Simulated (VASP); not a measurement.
Set up this calculation in VASP 6.6.1, as the native input.

```yaml
Task: single point
Functional: PBE
Potentials_or_basis: VASP PAW PBE potentials, release 64 (Bi_d, Pd, Br)
Cutoff: 500 eV
k_mesh: 3 × 3 × 3
Occupations: gaussian, width 0.2 eV
Spin: no spin polarisation
Dipole_correction: no
Further_INCAR_settings: ALGO = Normal; EDIFF = 1e-06; NBANDS = 42
```

The structure of Bi2Pd3Br lies in POSCAR:

```
Bi2Pd3Br
1.0
    3.0647144832      1.7694137319      4.3788009287
   -3.0647144832      1.7694137319      4.3788009287
    0.0000000000     -3.5388274637      4.3788009287
Bi Pd Br
2 3 1
Direct
    0.6034366916      0.6034366916      0.6034366916
    0.9483020918      0.9483020918      0.9483020918
   -0.0695760837      0.4558002621     -0.0695760837
   -0.0695760837     -0.0695760837      0.4558002621
    0.4558002621     -0.0695760837     -0.0695760837
    0.2494444319      0.2494444319      0.2494444319
```

The cell was generated, and may not be a known phase.

These files were run (other wordings do the same):

INCAR

```
ALGO = Normal
EDIFF = 1E-6
ENCUT = 500
GGA = PE
GGA_COMPAT = F
ISIF = 2
ISMEAR = 0
LASPH = T
LCHARG = T
LELF = T
LREAL = F
LVHAR = T
LWAVE = F
NBANDS = 42
NELM = 120
PREC = Accurate
SIGMA = 0.2
```

KPOINTS

```
k-points
0
Gamma
  3 3 3
```

Potentials or basis: VASP PAW PBE potentials, release 64 (Bi_d, Pd, Br).

Command:

```bash
$ cat potpaw_PBE.64/Bi_d/POTCAR potpaw_PBE.64/Pd/POTCAR potpaw_PBE.64/Br/POTCAR > POTCAR
$ mpirun -np 1 vasp_std > vasp.out
```

Results of the run:

- Pressure: 0.1 GPa
- Largest force: 0.037 eV/Å
- Band gap on the k mesh: zero (an odd number of electrons rules out a gap without spin polarisation)

Caveat: the k points lie up to 0.43 Å⁻¹ apart, too coarse for converged energies and pressures of a metal; spin-orbit coupling is left out, which moves the levels of the heavy elements.

Run time: 44 s on 1 thread of Intel(R) Xeon(R) Processor (Emerald Rapids), on a shared host, peak memory 0.26 GiB.
